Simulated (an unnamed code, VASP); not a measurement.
# SnO: VASP beside the unnamed code

File INCAR:

```
SYSTEM = SnO
PREC     = Accurate       ! precision mode
ENCUT    = 520            ! plane-wave cutoff, eV
EDIFF    = 1E-7           ! SCF threshold, eV
ISMEAR   = 0              ! smearing method
SIGMA    = 0.02           ! smearing width, eV
LREAL    = .FALSE.        ! projectors in reciprocal space
LASPH    = .TRUE.         ! aspherical terms in the spheres
NELM     = 100            ! most SCF steps
ALGO     = Normal         ! electronic algorithm
ISIF     = 2              ! what is computed and relaxed
LWAVE    = .FALSE.        ! write WAVECAR
LCHARG   = .TRUE.         ! write CHGCAR
LDIPOL   = .TRUE.       
IDIPOL   = 3            
DIPOL    = 0.5 0.5 0.500
GGA      = PE             ! functional
IVDW     = 12             ! dispersion correction
LELF     = .TRUE.         ! ELF
LVHAR    = .TRUE.       
LVACPOTAV= .TRUE.       
NBANDS   = 28             ! bands
```

KPOINTS

```
regular mesh
0
G
  6 6 1
  0 0 0
```

File POSCAR:

```
SnO
1.0
    3.6930000000      0.0000052014      0.0000000000
   -0.0000050527      3.6930000000      0.0000000000
    0.0000000000      0.0000000000     30.6344295364
Sn O
2 2
Direct
    0.9998502647      0.9998502647      0.4614166344
    0.4998491665      0.4998491665      0.5385847109
    0.9998512697      0.4998508130      0.5000006564
    0.4998508130      0.9998512697      0.5000006564
```

Input for the unnamed code:

```yaml
crystal:
  lattice:
    - [3.693, 5.2014e-06, 0.0]
    - [-5.0527e-06, 3.693, 0.0]
    - [0.0, 0.0, 30.6344295364]
  atoms:
    - { symbol: Sn, position: [0.9998502647, 0.9998502647, 0.4614166344] }
    - { symbol: O, position: [0.9998512697, 0.499850813, 0.5000006564] }
    - { symbol: O, position: [0.499850813, 0.9998512697, 0.5000006564] }
    - { symbol: Sn, position: [0.4998491665, 0.4998491665, 0.5385847109] }
  periodic: [true, true, false]
basis:
  ecutwfc: 420
kpoints:
  mp_grid: { grid: [6, 6, 1] }
hamiltonian:
  xc: pbe
  dispersion: d3bj
scf:
  occupations: { method: gaussian, width: 0.02 }
output:
  forces: true
  stress: true
  eigenvalues: true
```

Alike in both runs: task single point; functional PBE; dispersion D3(BJ); k mesh 6 × 6 × 1; occupations gaussian, width 0.02 eV; no spin polarisation.

```csv
,VASP,unnamed code
version,VASP 6.6.1,unnamed code
potentials or method,"VASP PAW PBE potentials, release 64 (Sn_d, O)","scalar-relativistic, plane waves, PAW"
plane-wave cutoff (eV),520,420
valence electrons in the cell,40,40
```

```csv
,VASP,unnamed code,unnamed code less VASP
gap on the k mesh at the Fermi level (eV),3.20,3.21,+0.013
least direct gap on the mesh (eV),3.28,3.30,+0.017
rms of the force components (eV/Å),0.383,0.340,-0.0430
```

The unnamed code's warnings: structure snapped to symmetry.

Time and hardware:

|  | VASP | unnamed code |
| --- | --- | --- |
| wall time | not given | 7.4 s |
| run on | 1 core | 1 thread |
| processor | Intel Xeon 6975P-C (Granite Rapids) | AMD EPYC 7R43 (Zen 3) |
| launch command | `mpirun -np 1 vasp_std > vasp.out` | `dft run input.yaml --threads 1 --pin off --max-ram 3072MiB --backend cpu --events-out ev --progress --plain --runs-dir out` |

Each run was timed once on a shared host, so it is rough. A run may also have computed things that aren't shown. The unnamed code was a development build.
